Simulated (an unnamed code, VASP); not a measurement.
Sn5As3: VASP beside the unnamed code

```
Sn As
1.0
     3.98193    0.00000    0.00000
     0.00000    4.71031    0.00000
     0.00000    0.00000   10.71756
Sn As
5 3
Direct
  0.00000 0.00000 0.50000
  0.00000 0.00000 0.00000
  0.50000 0.50000 0.00000
  0.00000 0.50000 0.71967
  0.00000 0.50000 0.28033
  0.50000 0.00000 0.79277
  0.50000 0.00000 0.20723
  0.50000 0.50000 0.50000
```

Change from the starting cell: species swapped into the Ti3Al5 type (Pmmm, No. 47).

Alike in both runs: functional PBE; k mesh 8 × 8 × 4; occupations gaussian, width 0.1 eV; no spin polarisation.

The unnamed code relaxed the structure, and its values are those at the end. VASP's run is a single point on that final structure, the one shown.

|  | VASP | unnamed code |
| --- | --- | --- |
| version | VASP 6.6.1 | unnamed code |
| potentials or method | VASP PAW PBE potentials, release 64 (Sn_d, As) | scalar-relativistic, plane waves, PAW |
| plane-wave cutoff (eV) | 520 | 420 |
| valence electrons in the cell | 85 | 115 |

|  | VASP | unnamed code | unnamed code less VASP |
| --- | --- | --- | --- |
| gap on the k mesh at the Fermi level (eV) | none | none | - |
| pressure (GPa) | 0.0 | 0.0 | 0.00 |

A gap of «none» marks a metal or a gap that the smearing closes. VASP's potentials hold 85 valence electrons a cell and the unnamed code's 115, so a difference there can come from the potentials and not from the codes.

How long it took:

|  | VASP | unnamed code |
| --- | --- | --- |
| wall time | not given | 245 s |
| run on | 1 core | 1 thread |
| processor | AMD EPYC 7R13 (Zen 3) | Intel Xeon 6975P-C (Granite Rapids) |
| launch command | `mpirun -np 1 vasp_std > vasp.out` | `dft run input.yaml --threads 1 --pin off --max-ram 2560MiB --backend cpu --events-out ev --progress --plain --runs-dir out` |

Each time is that of a single run on a host shared with other jobs, which can slow it. The unnamed code's time covers its whole relaxation, of 7 steps. The unnamed code was a development build.
